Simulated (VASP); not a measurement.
LiCl:

```
Li Cl
1.0
     0.00000    2.55603    2.55603
     2.55603    0.00000    2.55603
     2.55603    2.55603    0.00000
Li Cl
1 1
Cartesian
  0.0000 0.0000 0.0000
  2.5560 2.5560 2.5560
```

Base run:

```yaml
Program: VASP 6.6.1
Functional: PBE
Potentials_or_basis: VASP PAW PBE potentials, release 64 (Li_sv, Cl)
Cutoff: 750 eV
k_mesh: 10 × 10 × 10
Occupations: gaussian, width 0.01 eV
Spin: no spin polarisation
```

Its results: band gap on the k mesh 6.39 eV; pressure 0.7 GPa.

Problem. The run is repeated on the same cell with these changes: functional from PBE to r2SCAN; cutoff from 750 eV to 830 eV; k mesh from 10 × 10 × 10 to 4 × 4 × 4. What comes out?

Solution. Band gap on the k mesh 7.36 eV; pressure -0.4 GPa.

Several settings changed at once.

Caveats: some runs use coarse meshes; the PAW data sets were made with another functional, which shifts forces and pressure a little (at least some runs).

A k mesh can miss the band edges.

Wall time of the runs with 2 atoms in the input: PBE single point, 15 s; r2SCAN single point, 28 s. They ran on one MPI rank of Intel Xeon Platinum 8375C (Ice Lake). Launch command: `mpirun -np 1 vasp_std > vasp.out`. Each time covers all that its run computed. The hosts were shared, so the times are rough.
